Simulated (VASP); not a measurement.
# In (Pm-3n) in VASP: single point with r2SCAN

Aim: the single point of In with r2SCAN.

Program: VASP 6.6.1. These are calculated values, not measurements. Logs are shortened: lines on timing, memory, paths and dates and some standing lists are left out, and cuts for length are marked.

## Step 1: The cell of the first run

Symmetry: Pm-3n, No. 223, cubic system. Conventional cell: a = 6.008 Å, b = 6.008 Å, c = 6.008 Å, α = 90.00°, β = 90.00°, γ = 90.00°. In (site symmetry m-3) has 12 In at 3.36 Å within 4.4 Å. Within 4.0 Å of In (site symmetry -4m2) lie 14 In at 3.00 to 3.68 Å.

## Step 2: Single point, r2SCAN

Input file POSCAR:

```
In
1.0
    6.0080012249      0.0000000000      0.0000000000
    0.0000000000      6.0080012249      0.0000000000
    0.0000000000      0.0000000000      6.0080012249
In
8
Direct
    0.0000000000      0.0000000000      1.0000000000
    0.5000000000      0.5000000000      0.5000000000
    0.2500000000      1.0000000000      0.5000000000
    0.7500000000      0.0000000000      0.5000000000
    0.5000000000      0.2500000000      1.0000000000
    0.5000000000      0.7500000000      0.0000000000
    1.0000000000      0.5000000000      0.2500000000
    1.0000000000      0.5000000000      0.7500000000
```

Input file INCAR.step1:

```
ALGO     = Normal         # electronic algorithm
EDIFF    = 1E-4           # SCF threshold, eV
ENCUT    = 520            # plane-wave cutoff, eV
GGA      = PE             # functional
ISMEAR   = -1             # smearing method
LASPH    = True           # aspherical terms in the spheres
LCHARG   = False          # write CHGCAR
LREAL    = False          # projectors in reciprocal space
LWAVE    = True           # write WAVECAR
NBANDS   = 62             # bands
NELM     = 100            # most SCF steps
PREC     = Accurate       # precision mode
SIGMA    = 0.1            # smearing width, eV
```

Input file INCAR.step2:

```
ALGO     = Normal         # electronic algorithm
EDIFF    = 1E-6           # SCF threshold, eV
ENCUT    = 520            # plane-wave cutoff, eV
ISIF     = 2              # what is computed and relaxed
ISMEAR   = -1             # smearing method
ISTART   = 1            
LASPH    = True           # aspherical terms in the spheres
LCHARG   = False          # write CHGCAR
LMIXTAU  = True         
LREAL    = False          # projectors in reciprocal space
LWAVE    = False          # write WAVECAR
METAGGA  = R2SCAN         # meta-GGA
NBANDS   = 62             # bands
NELM     = 100            # most SCF steps
PREC     = Accurate       # precision mode
SIGMA    = 0.1            # smearing width, eV
```

Input file KPOINTS:

```
k-points
0
Gamma
  6 6 6
```

Potentials or basis: VASP PAW PBE potentials, release 64 (In_d).

The run is started by

```bash
$ cat potpaw_PBE.64/In_d/POTCAR > POTCAR
$ cp INCAR.step1 INCAR
$ mpirun -np 1 vasp_std > vasp.out
$ cp INCAR.step2 INCAR
$ mpirun -np 1 vasp_std > vasp.out
```

OUTCAR:

```text
EDIFF = 1E-6
   ENCUT = 520
   ISIF = 2
   ISMEAR = -1
   ISTART = 1
   LASPH = True
   LREAL = False
   METAGGA = R2SCAN
   NELM = 100
   PREC = Accurate

 ion  position               nearest neighbor table
   1  0.000  0.000  0.000-   3 3.36   4 3.36   5 3.36   6 3.36   7 3.36   8 3.36   3 3.36   4 3.36
                             7 3.36   8 3.36   5 3.36   6 3.36
   2  0.500  0.500  0.500-   3 3.36   4 3.36   5 3.36   6 3.36   7 3.36   8 3.36   5 3.36   6 3.36
                             3 3.36   4 3.36   7 3.36   8 3.36
   3  0.250  0.000  0.500-   4 3.00   4 3.00   1 3.36   1 3.36   2 3.36   2 3.36   8 3.68   7 3.68
                             8 3.68   7 3.68   6 3.68   5 3.68   5 3.68   6 3.68
   4  0.750  0.000  0.500-   3 3.00   3 3.00   1 3.36   1 3.36   2 3.36   2 3.36   8 3.68   7 3.68
                             8 3.68   7 3.68   6 3.68   5 3.68   5 3.68   6 3.68
   5  0.500  0.250  0.000-   6 3.00   6 3.00   1 3.36   2 3.36   2 3.36   1 3.36   8 3.68   7 3.68
                             7 3.68   8 3.68   3 3.68   4 3.68   3 3.68   4 3.68
   6  0.500  0.750  0.000-   5 3.00   5 3.00   1 3.36   2 3.36   2 3.36   1 3.36   8 3.68   7 3.68
                             7 3.68   8 3.68   3 3.68   4 3.68   3 3.68   4 3.68
   7  0.000  0.500  0.250-   8 3.00   8 3.00   1 3.36   2 3.36   1 3.36   2 3.36   3 3.68   4 3.68
                             5 3.68   3 3.68   4 3.68   6 3.68   5 3.68   6 3.68
   8  0.000  0.500  0.750-   7 3.00   7 3.00   1 3.36   2 3.36   1 3.36   2 3.36   3 3.68   4 3.68
                             5 3.68   3 3.68   4 3.68   6 3.68   5 3.68   6 3.68

  LATTYP: Found a simple cubic cell.
 ALAT       =     6.0080012249

  Lattice vectors:

 A1 = (   6.0080012249,   0.0000000000,   0.0000000000)
 A2 = (   0.0000000000,   6.0080012249,   0.0000000000)
 A3 = (   0.0000000000,   0.0000000000,   6.0080012249)

Analysis of symmetry for initial positions (statically):
=====================================================================
 Subroutine PRICEL returns:
 Original cell was already a primitive cell.

 Routine SETGRP: Setting up the symmetry group for a
 simple cubic supercell.

 Subroutine GETGRP returns: Found 48 space group operations
 (whereof 24 operations were pure point group operations)
 out of a pool of 48 trial point group operations.

The static configuration has the point symmetry T_h .
 The point group associated with its full space group is O_h .

Analysis of symmetry for dynamics (positions and initial velocities):
=====================================================================
 Subroutine PRICEL returns:
 Original cell was already a primitive cell.

 Routine SETGRP: Setting up the symmetry group for a
 simple cubic supercell.

 Subroutine GETGRP returns: Found 48 space group operations
 (whereof 24 operations were pure point group operations)
 out of a pool of 48 trial point group operations.

The dynamic configuration has the point symmetry T_h .
 The point group associated with its full space group is O_h .

 Subroutine INISYM returns: Found 48 space group operations
 (whereof 24 operations are pure point group operations),
 and found     1 'primitive' translations

----------------------------------------------------------------------------------------

                                     Primitive cell

  volume of cell :     216.8653

  direct lattice vectors                    reciprocal lattice vectors
     6.008001225  0.000000000  0.000000000     0.166444706  0.000000000  0.000000000
     0.000000000  6.008001225  0.000000000     0.000000000  0.166444706  0.000000000
     0.000000000  0.000000000  6.008001225     0.000000000  0.000000000  0.166444706

  length of vectors
     6.008001225  6.008001225  6.008001225     0.166444706  0.166444706  0.166444706

  position of ions in fractional coordinates (direct lattice)
     0.000000000  0.000000000  0.000000000
     0.500000000  0.500000000  0.500000000
     0.250000000  0.000000000  0.500000000
     0.750000000  0.000000000  0.500000000
     0.500000000  0.250000000  0.000000000
     0.500000000  0.750000000  0.000000000
     0.000000000  0.500000000  0.250000000
     0.000000000  0.500000000  0.750000000

  ion indices of the primitive-cell ions
   primitive index   ion index
                 1           1
                 2           2
                 3           3
                 4           4
                 5           5
                 6           6
                 7           7
                 8           8

----------------------------------------------------------------------------------------

 KPOINTS: k-points

Automatic generation of k-mesh.
 Grid dimensions read from file:
 generate k-points for:    6    6    6

 Generating k-lattice:

  Cartesian coordinates                     Fractional coordinates (reciprocal lattice)
     0.027740784  0.000000000  0.000000000     0.166666667  0.000000000  0.000000000
     0.000000000  0.027740784  0.000000000     0.000000000  0.166666667  0.000000000
     0.000000000  0.000000000  0.027740784     0.000000000  0.000000000  0.166666667

  Length of vectors
     0.027740784  0.027740784  0.027740784

  Shift w.r.t. Gamma in fractional coordinates (k-lattice)
     0.000000000  0.000000000  0.000000000

 Subroutine IBZKPT returns following result:
 ===========================================

 Found     20 irreducible k-points:

 Following reciprocal coordinates:
            Coordinates               Weight
  0.000000  0.000000  0.000000      1.000000
  0.166667  0.000000  0.000000      6.000000
  0.333333  0.000000  0.000000      6.000000
  0.500000  0.000000  0.000000      3.000000
  0.166667  0.166667  0.000000     12.000000
  0.333333  0.166667  0.000000     24.000000
[... 12 lines left out ...]
  0.500000  0.500000  0.333333      6.000000
  0.500000  0.500000  0.500000      1.000000
   k-points           NKPTS =     20   k-points in BZ     NKDIM =     20   number of bands    NBANDS=     62
   number of dos      NEDOS =    301   number of ions     NIONS =      8
   total plane-waves  NPLWV = 110592
   dimension x,y,z NGX =    48 NGY =   48 NGZ =   48
   dimension x,y,z NGXF=    96 NGYF=   96 NGZF=   96
   ions per type =               8
   NGX,Y,Z   is equivalent  to a cutoff of  13.28, 13.28, 13.28 a.u.
   NGXF,Y,Z  is equivalent  to a cutoff of  26.56, 26.56, 26.56 a.u.
 SYSTEM =  unknown system
   PREC   = accura    normal or accurate (medium, high low for compatibility)
   ISTART =      1    job   : 0-new  1-cont  2-samecut
   ICHARG =      0    charge: 1-file 2-atom 10-const
   ISPIN  =      1    spin polarized calculation?
   LNONCOLLINEAR =      F non collinear calculations
   LSORBIT =      F    spin-orbit coupling
   LASPH  =      T    aspherical Exc in radial PAW
   ENCUT  =  520.0 eV  38.22 Ry    6.18 a.u.  11.17 11.17 11.17*2*pi/ulx,y,z
   NELM   =    100;   NELMIN=  2; NELMDL=  0     # of ELM steps
   EDIFF  = 0.1E-05   stopping-criterion for ELM
   LREAL  =      F    real-space projection
   EDIFFG = 0.1E-04   stopping-criterion for IOM
   NSW    =      0    number of steps for IOM
   IBRION =     -1    ionic relax: 0-MD 1-quasi-New 2-CG
   NFREE  =      0    steps in history (QN), initial steepest desc. (CG)
   ISIF   =      2    stress and relaxation
   ISYM   =      2    0-nonsym 1-usesym 2-fastsym
   POTIM  = 0.5000    time-step for ionic-motion
   TEBEG  =    0.0;   TEEND  =   0.0 temperature during run
   PSTRESS=    0.0 pullay stress
   NELECT =     104.0000    total number of electrons
   NUPDOWN=      -1.0000    fix difference up-down
   EMIN   =  10.00;   EMAX   =-10.00  energy-range for DOS
   EFERMI =   0.00;   METHOD = LEGACY
   ISMEAR =    -1;   SIGMA  =   0.10  broadening in eV -4-tet -1-fermi 0-gaus
   EFERMI_NEDOS =   21; number of points for ismear=-14 and -15
   IALGO  =     38    algorithm
   IMIX   =      4    mixing-type and parameters
     AMIX     =   0.40;   BMIX     =  1.00
     AMIX_MAG =   1.60;   BMIX_MAG =  1.00
  volume/ion in A,a.u.               =      27.11       182.93
  Fermi-wavevector in a.u.,A,eV,Ry     =   1.281413  2.421520 22.341043  1.642020
  Thomas-Fermi vector in A             =   2.413785
   LORBIT       =      0    0 simple, 1 ext, 2 COOP (PROOUT), +10 PAW based schemes
   METAGGA = R2SCAN    functional components
   LHFCALC =     F    Hartree Fock is set to
   AEXX    =    0.0000 exact exchange contribution
   IVDW    =     0    specifies the selected vdW correction
   LEPSILON=     F    determine dielectric tensor
   LRPA    =     F    only Hartree local field effects (RPA)
 non-spin polarized calculation
  energy-cutoff  :      520.00
  volume of cell :      216.87
 maximum number of plane-waves:      5904
 NGX is ok and might be reduce to    48

 number of electron     104.0000112 magnetization

 Free energy of the ion-electron system (eV)
  ---------------------------------------------------
  ext. energy  EPLUGINS =         0.00000000
  ---------------------------------------------------
  free energy    TOTEN  =      -180.27481465 eV

  energy without entropy =     -180.13258881  energy(sigma->0) =     -180.20370173

 E-fermi :   7.0844     XC(G=0): -10.8686

 val. band max:        7.0711717216   @ k =   0.5000   0.3333   0.1667
 cond. band min:       7.0935063682   @ k =   0.5000   0.3333   0.1667
 fundamental gap:      0.0223346467
 Fermi energy:         7.0843615735

 k-point     1 :       0.0000    0.0000    0.0000
  band No.  band energies     occupation
      1      -8.4132      2.00000
      2      -8.4108      2.00000
      3      -8.4108      2.00000
      4      -8.2174      2.00000
      5      -8.2174      2.00000
      6      -8.2174      2.00000
[... 54 lines left out ...]
     61      11.5855      0.00000
     62      11.5855      0.00000

 k-point     2 :       0.1667    0.0000    0.0000
  band No.  band energies     occupation
      1      -8.4111      2.00000
      2      -8.4097      2.00000
      3      -8.3654      2.00000
      4      -8.2354      2.00000
      5      -8.2068      2.00000
      6      -8.2068      2.00000
[... 1169 lines left out ...]
      6      -8.1604      2.00000
[... 54 lines left out ...]
     61      10.8828      0.00000
     62      10.8828      0.00000

------------------------ aborting loop because EDIFF is reached ----------------------------------------

  FORCE on cell =-STRESS in cart. coord.  units (eV):
  Direction    XX          YY          ZZ          XY          YZ          ZX
  --------------------------------------------------------------------------------------
  -------------------------------------------------------------------------------------
  Total       -0.1167444     -0.1167444     -0.1167444     -0.0000000      0.0000000      0.0000000
  in kB       -0.8624948     -0.8624948     -0.8624948     -0.0000000      0.0000000      0.0000000
  external PRESSURE =      -0.8624948 kB  Pullay stress =       0.0000000 kB

 VOLUME and BASIS-vectors are now :
 -----------------------------------------------------------------------------
  energy-cutoff  :      520.00
  volume of cell :      216.87
      direct lattice vectors                 reciprocal lattice vectors
     6.008001225  0.000000000  0.000000000     0.166444706  0.000000000  0.000000000
     0.000000000  6.008001225  0.000000000     0.000000000  0.166444706  0.000000000
     0.000000000  0.000000000  6.008001225     0.000000000  0.000000000  0.166444706

 POSITION                                       TOTAL-FORCE (eV/Angst)
 -----------------------------------------------------------------------------------
      0.00000      0.00000      0.00000        -0.000000      0.000000      0.000000
      3.00400      3.00400      3.00400        -0.000000      0.000000      0.000000
      1.50200      0.00000      3.00400        -0.000000      0.000000     -0.000000
      4.50600      0.00000      3.00400         0.000000      0.000000      0.000000
      3.00400      1.50200      0.00000         0.000000      0.000000      0.000000
      3.00400      4.50600      0.00000        -0.000000     -0.000000     -0.000000
      0.00000      3.00400      1.50200         0.000000     -0.000000      0.000000
      0.00000      3.00400      4.50600        -0.000000     -0.000000     -0.000000
 -----------------------------------------------------------------------------------
    total drift:                                0.000000     -0.000000      0.000000

  FREE ENERGIE OF THE ION-ELECTRON SYSTEM (eV)
  ---------------------------------------------------
  free  energy   TOTEN  =      -180.2748146546 eV

  energy  without entropy=     -180.1325888124  energy(sigma->0) =     -180.20370173
```

Run time: 21 min. Hardware: 1 thread of Intel Xeon 8259CL, shared host; peak memory 0.47 GiB.

What came out:

```
Free energy            : -180.2748 eV
Pressure               : -0.1 GPa
Band gap on the k mesh : zero (bands 52 and 53 overlap by 3.08 eV)
```

Caveat: the PAW data sets were made with another functional, which shifts forces and pressure a little; spin-orbit coupling is left out, which moves the levels of the heavy elements.

The gap in the log of VASP goes by the Fermi energy; the results here count the filled bands.